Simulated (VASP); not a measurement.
Al4B3P: single point with PBE

The system is Al4B3P.

```
Al B P
1.0
     3.17563   -1.71604    0.00000
     3.17563    1.71604    0.00000
    -0.92947    0.00000    9.41996
Al B P
4 3 1
Direct
  0.53746 0.53746 0.66374
  0.65864 0.65864 0.12004
  0.46579 0.46579 0.34827
  0.27019 0.27019 0.87207
  0.96391 0.96391 0.99905
  0.98603 0.98603 0.18163
  0.93821 0.93821 0.81258
  0.18459 0.18459 0.50262
```

```json
{
  "Program": "VASP 6.6.1",
  "Task": "single point",
  "Functional": "PBE",
  "Potentials or basis": "VASP PAW PBE potentials, release 64 (Al, B, P)",
  "Cutoff": "500 eV",
  "k mesh": "6 × 6 × 2",
  "Occupations": "gaussian, width 0.1 eV",
  "Spin": "no spin polarisation"
}
```

The pressure is 0.0 GPa. The largest force is 0.029 eV/Å and the band gap on the k mesh is zero (bands 13 and 14 overlap by 2.73 eV).

Forces in eV/Å, atoms in the order of the input:
```
Al  -0.015  0.000  0.025
Al  -0.003  0.000 -0.015
Al  -0.008  0.000 -0.007
Al  -0.008  0.000 -0.005
B    0.003  0.000 -0.007
B    0.005  0.000  0.013
B    0.017  0.000  0.009
P    0.009  0.000 -0.014
```

Stress tensor (GPa, compression positive):
```
 0.09  0.00 -0.01
 0.00 -0.07  0.00
-0.01  0.00  0.01
```

Levels at points of the mesh, in eV from the Fermi level:
```tsv
k point	band 9	band 10	band 11	band 12	band 13	band 14	band 15	band 16	band 17	band 18
(0.00, 0.00, 0.00)	-0.88	-0.40	-0.27	0.19	0.88	2.24	3.12	3.16	3.38	3.52
(0.50, 0.00, 0.00)	-4.08	-2.79	-2.56	-1.74	-1.67	-0.18	0.70	0.90	1.62	2.60
(0.50, 0.50, 0.00)	-3.33	-2.93	-2.58	-1.45	-1.36	0.92	1.59	2.27	2.28	2.71
(0.00, 0.00, 0.50)	-0.98	-0.29	-0.26	0.16	1.28	2.45	3.01	3.19	3.27	3.90
(0.50, 0.00, 0.50)	-3.94	-2.84	-2.41	-1.95	-1.15	-0.16	1.06	1.42	1.65	2.39
(0.50, 0.50, 0.50)	-3.29	-2.88	-1.97	-1.00	-0.65	0.28	1.19	1.68	1.69	2.97
```

Run time: 56 s on 1 thread of Intel Xeon 8481C (shared host), peak memory 0.24 GiB.
